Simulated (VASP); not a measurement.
# B16N15 (a cell with a defect) in VASP: notebook, part 2 of 2

VASP 6.6.1. The steps go on from the part before.

## (3) Relaxation of the atoms, PBE, collinear spin

Contents of INCAR:

```
SYSTEM = B16N15
PREC = Accurate
ENCUT = 520
EDIFF = 1E-7
ISMEAR = -1
SIGMA = 0.01
LREAL = Auto
LASPH = .TRUE.
NELM = 200
ALGO = Normal
ISIF = 2
LWAVE = .FALSE.
LCHARG = .FALSE.
ISPIN = 2
MAGMOM = 0.01 0.01 0.01 0.01 0.01 0 0.01 0.01 0 0 0.01 0.01 0.01 0.01 0 0.01 0 -0.01 0 -0.01 0.03 0 0.03 0 0 0 -0.01 0.03 0 0.03 0
LORBIT = 11
NUPDOWN = 1.0
GGA = PE
IBRION = 2
NSW = 90
EDIFFG = -0.02
GGA_COMPAT = .FALSE.
NELMIN = 4
```

Contents of KPOINTS:

```
Automatic mesh
0
G
  1 1 1
  0 0 0
```

Contents of POSCAR:

```
B16N15
1.0
   -3.6241103800      3.6241103800     -3.6241103800
    3.6241103800      3.6241103800      3.6241103800
    3.6241103800     -3.6241103800     -3.6241103800
B N
16 15
Direct
    0.0000000000      0.0000000000      0.0000000000
    0.0000000000      0.2500000000      0.7500000000
    0.0000000000      0.5000000000      0.5000000000
    0.0000000000      0.7500000000      0.2500000000
    0.2500000000      0.0000000000      0.7500000000
    0.2500000000      0.2500000000      0.5000000000
    0.2500000000      0.5000000000      0.2500000000
    0.2500000000      0.7500000000      0.0000000000
    0.5000000000      0.0000000000      0.5000000000
    0.5000000000      0.2500000000      0.2500000000
    0.5000000000      0.5000000000      0.0000000000
    0.5000000000      0.7500000000      0.7500000000
    0.7500000000      0.0000000000      0.2500000000
    0.7500000000      0.2500000000      0.0000000000
    0.7500000000      0.5000000000      0.7500000000
    0.7500000000      0.7500000000      0.5000000000
    0.0000000000      0.0000000000      0.2500000000
    0.0000000000      0.2500000000      0.0000000000
    0.0000000000      0.5000000000      0.7500000000
    0.0000000000      0.7500000000      0.5000000000
    0.2500000000      0.0000000000      0.0000000000
    0.2500000000      0.2500000000      0.7500000000
    0.2500000000      0.5000000000      0.5000000000
    0.2500000000      0.7500000000      0.2500000000
    0.5000000000      0.0000000000      0.7500000000
    0.5000000000      0.5000000000      0.2500000000
    0.5000000000      0.7500000000      0.0000000000
    0.7500000000      0.0000000000      0.5000000000
    0.7500000000      0.2500000000      0.2500000000
    0.7500000000      0.5000000000      0.0000000000
    0.7500000000      0.7500000000      0.7500000000
```

Potentials or basis: VASP PAW PBE potentials, release 64 (B, N).

On the command line:

```console
cat potpaw_PBE.64/B/POTCAR potpaw_PBE.64/N/POTCAR > POTCAR
mpirun -np 1 vasp_gam > vasp.out
```

OUTCAR:

```text
SYSTEM = B16N15
   PREC = Accurate
   ENCUT = 520
   EDIFF = 1E-7
   ISMEAR = -1
   LREAL = Auto
   LASPH = .TRUE.
   NELM = 200
   ISIF = 2
   ISPIN = 2
   LORBIT = 11
   NUPDOWN = 1.0
   GGA = PE
   IBRION = 2
   NSW = 90
   EDIFFG = -0.02
   NELMIN = 4

 ion  position               nearest neighbor table
   1  0.000  0.000  0.000-  17 1.57  18 1.57  21 1.57  31 1.57
   2  0.000  0.250  0.750-  18 1.57  19 1.57  22 1.57  28 1.57
   3  0.000  0.500  0.500-  19 1.57  20 1.57  23 1.57  29 1.57
   4  0.000  0.750  0.250-  17 1.57  20 1.57  24 1.57  30 1.57
   5  0.250  0.000  0.750-  20 1.57  21 1.57  22 1.57  25 1.57
   6  0.250  0.250  0.500-  17 1.57  22 1.57  23 1.57
   7  0.250  0.500  0.250-  18 1.57  23 1.57  24 1.57  26 1.57
   8  0.250  0.750  0.000-  19 1.57  21 1.57  24 1.57  27 1.57
   9  0.500  0.000  0.500-  24 1.57  25 1.57  28 1.57
  10  0.500  0.250  0.250-  21 1.57  26 1.57  29 1.57
  11  0.500  0.500  0.000-  22 1.57  26 1.57  27 1.57  30 1.57
  12  0.500  0.750  0.750-  23 1.57  25 1.57  27 1.57  31 1.57
  13  0.750  0.000  0.250-  17 1.57  27 1.57  28 1.57  29 1.57
  14  0.750  0.250  0.000-  18 1.57  25 1.57  29 1.57  30 1.57
  15  0.750  0.500  0.750-  19 1.57  30 1.57  31 1.57
  16  0.750  0.750  0.500-  20 1.57  26 1.57  28 1.57  31 1.57
  17  0.000  0.000  0.250-   1 1.57   4 1.57   6 1.57  13 1.57
  18  0.000  0.250  0.000-   1 1.57   2 1.57   7 1.57  14 1.57
  19  0.000  0.500  0.750-   2 1.57   3 1.57   8 1.57  15 1.57
  20  0.000  0.750  0.500-   3 1.57   4 1.57   5 1.57  16 1.57
  21  0.250  0.000  0.000-   1 1.57   5 1.57   8 1.57  10 1.57
[... 8 lines left out ...]
  30  0.750  0.500  0.000-   4 1.57  11 1.57  14 1.57  15 1.57
  31  0.750  0.750  0.750-   1 1.57  12 1.57  15 1.57  16 1.57

  LATTYP: Found a body centered cubic cell.
 ALAT       =     7.2482207600

  Lattice vectors:

 A1 = (  -3.6241103800,   3.6241103800,  -3.6241103800)
 A2 = (   3.6241103800,   3.6241103800,   3.6241103800)
 A3 = (   3.6241103800,  -3.6241103800,  -3.6241103800)

Analysis of symmetry for initial positions (statically):
=====================================================================
 Subroutine PRICEL returns:
 Original cell was already a primitive cell.

 Routine SETGRP: Setting up the symmetry group for a
 body centered cubic supercell.

 Subroutine GETGRP returns: Found 24 space group operations
 (whereof  2 operations were pure point group operations)
 out of a pool of 48 trial point group operations.

The static configuration has the point symmetry C_1h.
 The point group associated with its full space group is T_d .

Analysis of symmetry for dynamics (positions and initial velocities):
=====================================================================
 Subroutine PRICEL returns:
 Original cell was already a primitive cell.

 Routine SETGRP: Setting up the symmetry group for a
 body centered cubic supercell.

 Subroutine GETGRP returns: Found 24 space group operations
 (whereof  2 operations were pure point group operations)
 out of a pool of 48 trial point group operations.

The dynamic configuration has the point symmetry C_1h.
 The point group associated with its full space group is T_d .

Analysis of structural, dynamic, and magnetic symmetry:
=====================================================================
 Subroutine PRICEL returns:
 Original cell was already a primitive cell.

[... 169 lines left out ...]
   AEXX    =    0.0000 exact exchange contribution
   IVDW    =     0    specifies the selected vdW correction
   LEPSILON=     F    determine dielectric tensor
   LRPA    =     F    only Hartree local field effects (RPA)
 conjugate gradient relaxation of ions
 spin polarized calculation
  energy-cutoff  :      520.00
  volume of cell :      190.40
 maximum number of plane-waves:      2545
 NGX is ok and might be reduce to    48

--------------------------------------- Ionic step        1  -------------------------------------------

 number of electron     123.0000036 magnetization       0.9999998

[... 12 lines left out ...]
  --------------------------------------------------------------------------------------
  -------------------------------------------------------------------------------------
  Total       -1.9473144     -1.9431427     -1.9473144     -0.0000000     -0.0000000      0.0000000
  in kB      -16.3863572    -16.3512531    -16.3863572     -0.0000000     -0.0000000      0.0000000
  external PRESSURE =     -16.3746558 kB  Pullay stress =       0.0000000 kB
[... 176 lines left out ...]
  FREE ENERGIE OF THE ION-ELECTRON SYSTEM (eV)
  ---------------------------------------------------
  free  energy   TOTEN  =      -261.3375221113 eV

  energy  without entropy=     -261.3236591696  energy(sigma->0) =     -261.33059064

[... ionic steps 4 to 16 ...]

--------------------------------------- Ionic step       17  -------------------------------------------

 number of electron     123.0000016 magnetization       1.0000000

------------------------ aborting loop because EDIFF is reached ----------------------------------------
[... 125 lines left out ...]
--------------------------------------- Ionic step       19  -------------------------------------------

 number of electron     123.0000016 magnetization       1.0000000

 Free energy of the ion-electron system (eV)
  ---------------------------------------------------
  ext. energy  EPLUGINS =         0.00000000
  ---------------------------------------------------
  free energy    TOTEN  =      -261.59211912 eV

  energy without entropy =     -261.59211912  energy(sigma->0) =     -261.59211912

 E-fermi :   6.6595     XC(G=0): -12.6218

 val. band max:       11.0798301802   @ k =   0.0000   0.0000   0.0000
 cond. band min:      11.5959743091   @ k =   0.0000   0.0000   0.0000
 fundamental gap:      0.5161441288
 Fermi energy:        11.3732899949

 spin component 1

 k-point     1 :       0.0000    0.0000    0.0000
  band No.  band energies     occupation
      1     -13.1194      1.00000
      2      -9.8113      1.00000
      3      -9.8113      1.00000
      4      -9.8046      1.00000
      5      -9.7465      1.00000
      6      -9.7376      1.00000
[... 65 lines left out ...]
     72      16.1779      0.00000
     73      16.2460      0.00000
 Fermi energy:         6.6594950143

 spin component 2

 k-point     1 :       0.0000    0.0000    0.0000
  band No.  band energies     occupation
      1     -13.0644      1.00000
      2      -9.7899      1.00000
      3      -9.7899      1.00000
      4      -9.7558      1.00000
      5      -9.6969      1.00000
      6      -9.6960      1.00000
[... 65 lines left out ...]
     72      16.2470      0.00000
     73      16.3219      0.00000
 [bands above 73 left out]

------------------------ aborting loop because EDIFF is reached ----------------------------------------

  FORCE on cell =-STRESS in cart. coord.  units (eV):
  Direction    XX          YY          ZZ          XY          YZ          ZX
  --------------------------------------------------------------------------------------
  -------------------------------------------------------------------------------------
  Total        1.9736070     -1.3657638      1.9736070      0.0000000      0.0000000      0.0000000
  in kB       16.6076055    -11.4926965     16.6076055      0.0000000      0.0000000      0.0000000
  external PRESSURE =       7.2408382 kB  Pullay stress =       0.0000000 kB
[... 46 lines left out ...]
  FREE ENERGIE OF THE ION-ELECTRON SYSTEM (eV)
  ---------------------------------------------------
  free  energy   TOTEN  =      -261.5921191238 eV

  energy  without entropy=     -261.5921191238  energy(sigma->0) =     -261.59211912

 reached required accuracy - stopping structural energy minimisation

 total charge

# of ion       s       p       d       tot
------------------------------------------
    1        0.664   1.338   0.000   2.002
    2        0.664   1.338   0.000   2.002
    3        0.666   1.345   0.000   2.011
    4        0.666   1.345   0.000   2.011
    5        0.666   1.345   0.000   2.011
    6        0.689   1.280   0.000   1.969
[... 23 lines left out ...]
   30        1.227   2.722   0.000   3.949
   31        1.210   2.768   0.000   3.977
--------------------------------------------------
tot         28.950  62.562   0.000  91.513

 magnetization (x)

# of ion       s       p       d       tot
------------------------------------------
    1        0.001   0.016   0.000   0.017
    2        0.001   0.016   0.000   0.017
    3        0.001   0.019   0.000   0.020
    4        0.001   0.019   0.000   0.020
    5        0.001   0.019   0.000   0.020
    6        0.000   0.007   0.000   0.007
[... 23 lines left out ...]
   30        0.026   0.001   0.000   0.027
   31        0.003  -0.006   0.000  -0.003
--------------------------------------------------
tot          0.140   0.164   0.000   0.304
```

Wall time 33 min (1 thread of Oxide Virtual Turin-like, shared host); peak memory 0.36 GiB.

What came out:

- Free energy: -261.5921 eV
- Energy gained by relaxing: 23.7 meV/atom
- Ionic steps: 19
- Pressure after relaxing: 0.7 GPa
- Largest force after relaxing: 0.008 eV/Å
- Net moment: 1.00 μB per cell
- Site moments: B +0.02, +0.01 (each value once); N -0.00, -0.01, +0.03 (each value once) μB
- Valence electrons inside the program's atomic spheres: B 2.00, 2.01, 1.97 (each value once); N 3.98, 3.99, 3.95 (each value once)

Forces on the atoms (eV/Å):
```
B   -0.001  0.007 -0.001
B   -0.001 -0.007  0.001
B    0.002 -0.007  0.002
B    0.002  0.007 -0.002
B   -0.002  0.007  0.002
B   -0.004 -0.006 -0.004
B    0.001 -0.007 -0.001
B    0.001  0.007  0.001
B    0.004 -0.006  0.004
B    0.004  0.006 -0.004
B   -0.001  0.007 -0.001
B   -0.001 -0.007  0.001
B    0.001 -0.007 -0.001
B    0.001  0.007  0.001
B   -0.004  0.006  0.004
B   -0.002 -0.007 -0.002
N   -0.001  0.002  0.003
N    0.000  0.000  0.000
N   -0.001 -0.002 -0.003
N    0.000  0.000  0.000
N    0.000  0.008  0.000
N    0.003  0.002 -0.001
N    0.000 -0.008  0.000
N   -0.003  0.002  0.001
N    0.001  0.002 -0.003
N    0.001 -0.002  0.003
N    0.000  0.000  0.000
N    0.000 -0.008  0.000
N   -0.003 -0.002 -0.001
N    0.000  0.008  0.000
N    0.003 -0.002  0.001
```

The path:
```tsv
step	energy change (eV)	largest force (eV/Å)	pressure (GPa)
1	0.0000	1.5114	-1.64
2	-0.0901	1.6692	0.59
3	-0.4798	0.6084	-1.02
4	-0.4800	0.6280	-1.04
5	-0.5507	0.8132	-0.21
6	-0.5540	0.8116	0.00
7	-0.5837	0.9351	0.23
8	-0.6383	0.7325	0.92
9	-0.6436	0.6488	1.25
10	-0.6799	0.4821	1.23
11	-0.7239	0.2207	1.21
12	-0.7267	0.1811	1.16
13	-0.7309	0.0961	1.00
14	-0.7310	0.0941	0.98
15	-0.7325	0.0724	0.92
16	-0.7336	0.0617	0.81
17	-0.7343	0.0323	0.75
18	-0.7343	0.0213	0.73
19	-0.7344	0.0081	0.72
```

Final structure:
```xyz
31
Lattice="-3.6241 3.6241 -3.6241 3.6241 3.6241 3.6241 3.6241 -3.6241 -3.6241" Properties=species:S:1:pos:R:3 pbc="T T T"
B    -3.6012    3.6187   -3.6161
B     3.6471   -1.8067   -1.8201
B     0.0277    3.6027   -3.5964
B     3.6518    1.8335    1.7843
B     5.4085    1.8335    0.0277
B     1.8685   -0.0641   -1.7556
B     1.7891    1.8174    0.0080
B     1.8040    3.6187    1.7891
B     3.5677    3.5600   -0.0564
B    -0.0564    1.8762   -1.7556
B     3.6321   -0.0054   -3.6012
B     3.6321    1.8174   -1.8350
B     1.8040    5.4415    0.0230
B     1.7891   -0.0054   -5.4442
B     1.8685    1.8762   -3.6805
B     1.7843    3.6027   -1.8398
N     0.9038   -0.8947   -0.9239
N     0.9060    0.9060    0.9060
N     0.9038    2.7068   -4.5122
N     4.5301    0.9060    0.9060
N    -0.8894    0.8993   -0.9227
N     2.7002   -0.8947   -2.7203
N     2.7014    0.9127   -0.9227
N     2.7360    2.7294    0.9083
N     0.9083   -0.8947   -4.5122
N     0.9083    2.7068   -0.9239
N     0.9060    4.5301    0.9060
N    -0.8894    0.9127   -4.5135
N    -0.8881    2.7068   -2.7203
N     2.7014    0.8993   -4.5135
N     2.7002    2.7068   -2.7158
```

Caveat: the k points lie up to 1.23 Å⁻¹ apart, too coarse for converged energies, forces and pressures; the total moment is fixed, so each spin has its own Fermi level and the state may be an excited one.

## (4) Relaxation of the atoms, PBE, collinear spin

Contents of INCAR:

```
SYSTEM = B16N15
ALGO = Normal
EDIFF = 1E-7
EDIFFG = -0.02
ENCUT = 520
GGA = PE
GGA_COMPAT = .False.
IBRION = 2
ISIF = 2
ISMEAR = -1
ISPIN = 2
LASPH = .True.
LCHARG = .False.
LORBIT = 11
LREAL = Auto
LWAVE = .False.
MAGMOM = 0 0.01 0.01 0 0.01 0 0.01 0.01 0.01 0.01 0.01 0.01 0 0.01 0.01 0.01 0 0 -0.01 0 0.03 0 0.03 0 -0.01 -0.01 0 0.03 0 0.03 0
NELM = 200
NELMIN = 4
NSW = 90
NUPDOWN = 1.0
PREC = Accurate
SIGMA = 0.01
```

Contents of KPOINTS:

```
k-points
0
Gamma
  1 1 1
  0 0 0
```

Contents of POSCAR:

```
B16N15
1.0
   -3.6241103800      3.6241103800     -3.6241103800
    3.6241103800      3.6241103800      3.6241103800
    3.6241103800     -3.6241103800     -3.6241103800
B N
16 15
Direct
    0.0000000000      0.0000000000      0.0000000000
    0.0029457700      0.2543764300      0.7546330900
   -0.0058329900      0.5013263700      0.5003580300
    0.0000000000      0.7500000000      0.2500000000
    0.2500000000      0.0000000000      0.7500000000
    0.2500000000      0.2500000000      0.5000000000
    0.2500000000      0.5000000000      0.2500000000
    0.2500000000      0.7500000000      0.0000000000
    0.5000000000      0.0000000000      0.5000000000
    0.5000000000      0.2500000000      0.2500000000
    0.4973096800      0.5009064400     -0.0017669400
    0.5050923500      0.7522522600      0.7546699300
    0.7500000000      0.0000000000      0.2500000000
    0.7516130300      0.2466633800     -0.0017041300
    0.7500000000      0.5000000000      0.7500000000
    0.7520342100      0.7434989200      0.5004065900
    0.5000000000      0.2500000000      0.5000000000
    0.0000000000      0.2500000000      0.0000000000
   -0.0028383400      0.4986725300      0.7476306100
    0.0000000000      0.7500000000      0.5000000000
    0.2500000000      0.0000000000      0.0000000000
    0.2500000000      0.2500000000      0.7500000000
    0.2500000000      0.5000000000      0.5000000000
    0.2500000000      0.7500000000      0.2500000000
    0.5000000000      0.0000000000      0.7500000000
    0.5000000000      0.5000000000      0.2500000000
    0.5012134400      0.7505112300      0.0003651700
    0.7496904700      0.0036629800      0.5003419200
    0.7498958600      0.2513913900      0.2530971200
    0.7480438000      0.4973785300     -0.0042313200
    0.7493605100      0.7464861000      0.7476617400
```

On the command line:

```console
cat potpaw_PBE.64/B/POTCAR potpaw_PBE.64/N/POTCAR > POTCAR
mpirun -np 1 vasp_gam > vasp.out
```

Wall time 22 min (1 thread of Oxide Virtual Turin-like, shared host); peak memory 0.36 GiB.

It converged, with:

```
Free energy                                           : -261.5921 eV
Energy gained by relaxing                             : 23.7 meV/atom
Ionic steps                                           : 14
Pressure after relaxing                               : 0.7 GPa
Largest force after relaxing                          : 0.016 eV/Å
Net moment                                            : 1.00 μB per cell
Site moments                                          : B +0.01, +0.02 (each value once); N -0.00, -0.01, +0.03 (each value once) μB
Valence electrons inside the program's atomic spheres : B 1.97, 2.00, 2.01 (each value once); N 3.98, 3.99, 3.95 (each value once)
```

Forces on the atoms (eV/Å):
```
B   -0.010  0.005 -0.005
B   -0.011 -0.001 -0.004
B   -0.004  0.003 -0.006
B    0.008  0.001  0.014
B   -0.001  0.003  0.004
B   -0.008 -0.006  0.011
B    0.002 -0.005  0.002
B    0.007  0.002  0.004
B    0.005  0.002  0.002
B   -0.002 -0.006 -0.004
B   -0.003  0.003 -0.002
B   -0.007 -0.004 -0.007
B    0.003 -0.001 -0.002
B    0.008  0.005 -0.008
B    0.008  0.001  0.000
B    0.008  0.008 -0.006
N   -0.003 -0.005  0.009
N   -0.001 -0.004 -0.005
N   -0.004 -0.002  0.001
N   -0.005  0.004  0.009
N   -0.002 -0.004 -0.003
N   -0.002  0.003  0.006
N   -0.003 -0.001 -0.004
N   -0.004  0.003  0.005
N    0.001  0.000  0.003
N    0.005 -0.001  0.003
N    0.007 -0.005 -0.006
N    0.003  0.002  0.001
N    0.001 -0.009 -0.008
N    0.002  0.006 -0.005
N    0.000  0.003 -0.001
```

Stress tensor (GPa, compression positive):
```
 1.68  0.04  0.00
 0.04  1.66  0.00
 0.00  0.00 -1.13
```

The path:
| step | energy change (eV) | largest force (eV/Å) | pressure (GPa) |
| --- | --- | --- | --- |
| 1 | 0.0000 | 2.0992 | -1.45 |
| 2 | 0.0337 | 2.6007 | 1.23 |
| 3 | -0.6021 | 0.7400 | -0.92 |
| 4 | -0.6883 | 0.4843 | -0.06 |
| 5 | -0.6884 | 0.4738 | -0.07 |
| 6 | -0.7248 | 0.2799 | 0.55 |
| 7 | -0.7251 | 0.2570 | 0.50 |
| 8 | -0.7313 | 0.1536 | 0.73 |
| 9 | -0.7321 | 0.1089 | 0.67 |
| 10 | -0.7340 | 0.0481 | 0.74 |
| 11 | -0.7340 | 0.0496 | 0.74 |
| 12 | -0.7345 | 0.0387 | 0.75 |
| 13 | -0.7345 | 0.0349 | 0.75 |
| 14 | -0.7346 | 0.0162 | 0.74 |

Final structure:
```
B N
1.0
    -3.62411    3.62411   -3.62411
     3.62411    3.62411    3.62411
     3.62411   -3.62411   -3.62411
B N
16 15
Direct
  0.99869 0.99994 0.98346
  0.00376 0.25420 0.75185
  0.99604 0.49785 0.50044
  0.00111 0.73413 0.25120
  0.25077 0.99990 0.74331
  0.26689 0.26571 0.51699
  0.25039 0.49784 0.24619
  0.24751 0.74563 0.99962
  0.49318 0.99988 0.50086
  0.50174 0.25418 0.25387
  0.49814 0.50198 0.00251
  0.50676 0.75762 0.75686
  0.73332 0.99991 0.24880
  0.74905 0.24219 0.99911
  0.75243 0.50194 0.74824
  0.74949 0.74558 0.49752
  0.49604 0.24718 0.49824
  0.99904 0.24782 0.00189
  0.99995 0.49993 0.75006
  0.00086 0.75266 0.49887
  0.24848 0.99994 0.00325
  0.24809 0.24715 0.74609
  0.24680 0.49534 0.49690
  0.24875 0.75267 0.25098
  0.49993 0.99990 0.75002
  0.49995 0.49989 0.25001
  0.50394 0.75203 0.00121
  0.75312 0.99987 0.49855
  0.75181 0.24780 0.24908
  0.75135 0.50446 0.00147
  0.75115 0.75202 0.75403
```

Caveat: the k points lie up to 1.23 Å⁻¹ apart, too coarse for converged energies, forces and pressures; the total moment is fixed, so each spin has its own Fermi level and the state may be an excited one.

## (5) Summary

```tsv
task	level	cell	cutoff (eV)	grid for exact exchange (PRECFOCK)	share of exact exchange	pressure (GPa)	moment (μB)	largest force (eV/Å)
single point	r2SCANh	as given, atomic positions A	580	Fast	0.1	-5.8	1.00	0.05
relaxation of the atoms	PBE	atoms relaxed, atomic positions B	520	-	-	0.7	1.00	0.01
relaxation of the atoms	PBE	atoms relaxed, atomic positions C	520	-	-	0.7	1.00	0.02
```

Alike in all rows: potentials or basis VASP PAW PBE potentials, release 64 (B, N); spin collinear; fixed moment (μB) 1.0; k mesh 1 × 1 × 1; smearing fermi-dirac 0.01 eV.

Caveats: all runs use coarse meshes; the total moment is fixed, so each spin has its own Fermi level and the state may be an excited one; the PAW data sets were made with another functional, which shifts forces and pressure a little (at least some runs).

Total energies depend on the potentials used, so only differences within one code and one set of settings carry meaning.
